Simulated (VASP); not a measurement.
Runs of VASP 6.6.1 on Si. The structure is that of space group P6/mmm (No. 191), or close to it. The cells are those of the table. This isn't the form of Si at room conditions, which is diamond.

```tsv
task	cell	gap on the mesh (eV)	pressure (GPa)
relaxation of cell and atoms	relaxed to 10 GPa from a = 2.527, b = 2.527, c = 2.373 Å, angles 90.0, 90.0, 120.0°, 1 atom	none	10.0
relaxation of cell and atoms	relaxed to 20 GPa from a = 2.527, b = 2.527, c = 2.373 Å, angles 90.0, 90.0, 120.0°, 1 atom	none	20.0
single point	a = 2.472, b = 2.472, c = 2.352 Å, angles 90.0, 90.0, 120.0°, 1 atom	none	29.9
relaxation of cell and atoms	relaxed to 40 GPa from a = 2.527, b = 2.527, c = 2.373 Å, angles 90.0, 90.0, 120.0°, 1 atom	none	40.0
single point	a = 2.632, b = 2.632, c = 2.492 Å, angles 90.0, 90.0, 120.0°, 1 atom	none	(a)
```

Alike in all rows: level r2SCAN; potentials or basis VASP PAW PBE potentials, release 64 (Si); no spin polarisation; k mesh 13 × 13 × 12; cutoff (eV) 550; smearing methfessel-paxton 0.1 eV.

Question: Fill in the values left out.

Answer: (a) 0.0.

Caveats: the PAW data sets were made with another functional, which shifts forces and pressure a little; the cell is relaxed towards a set pressure, so the run minimises the enthalpy, not the energy (at least some runs); the cell stands under pressure (at least some runs).

A gap of «none» marks levels without a gap at the run's occupations.

Wall times: r2SCAN single point (2 runs), 46 to 49 s each; r2SCAN cell relaxation (3 runs), 87 s to 6.1 min each. They ran on one MPI rank of Intel Xeon (Emerald Rapids) or Intel Xeon 8481C. Launch command: `mpirun -np 1 vasp_std > vasp.out`. The times give a sense of scale, and aren't a controlled comparison. The hosts were shared with other jobs.
